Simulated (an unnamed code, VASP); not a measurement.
## One calculation of ScGa3, two programs

INCAR

```
PREC = Accurate ; ENCUT = 520
EDIFF = 1E-7 ; ISMEAR = -1
SIGMA = 0.05 ; LREAL = False
LASPH = True ; NELM = 60
ALGO = Normal ; ISIF = 2
LWAVE = False ; LCHARG = False
GGA = CA ; NBANDS = 33
```

Contents of KPOINTS:

```
Automatic mesh
0
Gamma
  9 9 9
```

Contents of POSCAR:

```
ScGa3
1.0
    4.0950000000      0.0000000000      0.0000000000
    0.0000000000      4.0950000000      0.0000000000
    0.0000000000      0.0000000000      4.1359500000
Sc Ga
1 3
Direct
    0.0000000000      0.0000000000      0.0000000000
    0.0000000000      0.5000000000      0.5000000000
    0.5000000000      0.0000000000      0.5000000000
    0.5000000000      0.5000000000      0.0000000000
```

Input for the unnamed code:

```yaml
crystal:
  lattice:
    - [4.095, 0.0, 0.0]
    - [0.0, 4.095, 0.0]
    - [0.0, 0.0, 4.13595]
  atoms:
    - { symbol: Sc, position: [0.0, 0.0, 0.0] }
    - { symbol: Ga, position: [0.0, 0.5, 0.5] }
    - { symbol: Ga, position: [0.5, 0.0, 0.5] }
    - { symbol: Ga, position: [0.5, 0.5, 0.0] }
kpoints:
  mp_grid: { grid: [9, 9, 9] }
  band_path:
    path:
      - [0.0, 0.0, 0.0]
      - [0.0, 0.5, 0.0]
      - [0.5, 0.5, 0.0]
      - [0.0, 0.0, 0.0]
      - [0.0, 0.0, 0.5]
      - [0.0, 0.5, 0.5]
      - [0.5, 0.5, 0.5]
      - [0.0, 0.0, 0.5]
      - [0.0, 0.5, 0.0]
    npoints: 5
scf:
  occupations: { method: fermi_dirac, width: 0.05 }
hamiltonian:
  xc: lda
  pseudopotentials: { kind: all_electron, lapw: { basis_error: 0.001 } }
output:
  forces: true
  stress: true
  eigenvalues: true
```

Change from the starting cell: zz strain of +1 %.

Alike in both runs: task single point; functional LDA; k mesh 9 × 9 × 9; occupations fermi-dirac, width 0.05 eV; no spin polarisation.

|  | VASP | unnamed code |
| --- | --- | --- |
| version | VASP 6.6.1 | unnamed code |
| potentials or method | VASP PAW LDA potentials, release 64 (Sc_sv, Ga_d), cutoff 520 eV | all-electron LAPW, scalar-relativistic |

```csv
,VASP,unnamed code,unnamed code less VASP
pressure (GPa),-5.9,-6.1,-0.22
"traceless stress, the component that is largest in VASP (GPa)",-0.74,-0.74,+0.002
```

LDA's correlation is that of Perdew and Zunger in VASP and of Perdew and Wang (1992) in the unnamed code. The unnamed code ran all-electron here, and VASP with PAW potentials.

How long it took:

- unnamed code: 85 s of wall time on 1 thread of an Arm Neoverse V1, started by `dft run input.yaml --threads 1 --pin off --max-ram 4096MiB --backend cpu --events-out ev --progress --plain --runs-dir out`.

Each time is that of a single run on a host shared with other jobs, which can slow it. A run may also have computed things that aren't shown. The unnamed code was a development build. These times show the scale of the cost.
